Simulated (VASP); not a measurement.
Input of a VASP 6.6.1 run:

Contents of INCAR:

```
PREC = Accurate
ENCUT = 600
EDIFF = 1E-6
ISMEAR = 0
SIGMA = 0.1
LREAL = F
LASPH = T
NELM = 120
ALGO = Normal
ISIF = 2
LWAVE = F
LCHARG = F
GGA = PE
NBANDS = 11
GGA_COMPAT = F
```

File KPOINTS:

```
regular mesh
0
Gamma
  6 6 6
```

The input POSCAR:

```
MgSe
1.0
    0.0000000000      2.7255001100      2.7255001100
    2.7255001100      0.0000000000      2.7255001100
    2.7255001100      2.7255001100      0.0000000000
Mg Se
1 1
Direct
    0.0000000000      0.0000000000      0.0000000000
    0.5000000000      0.5000000000      0.5000000000
```

Potentials or basis: VASP PAW PBE potentials, release 64 (Mg, Se).

The run is started by

```sh
$ cat potpaw_PBE.64/Mg/POTCAR potpaw_PBE.64/Se/POTCAR > POTCAR
$ mpirun -np 1 vasp_std > vasp.out
```

(1) Estimate the pressure.

(2) Predict the band gap on the k mesh.

Results:

(1) 1.9 GPa.

(2) 1.80 eV, indirect (least direct gap 2.60 eV).

The PBE single point behind this (2 atoms in its input) took 5.2 s of wall time on one MPI rank of Intel Xeon 6975P-C (Granite Rapids). The host was shared, so the time is rough.
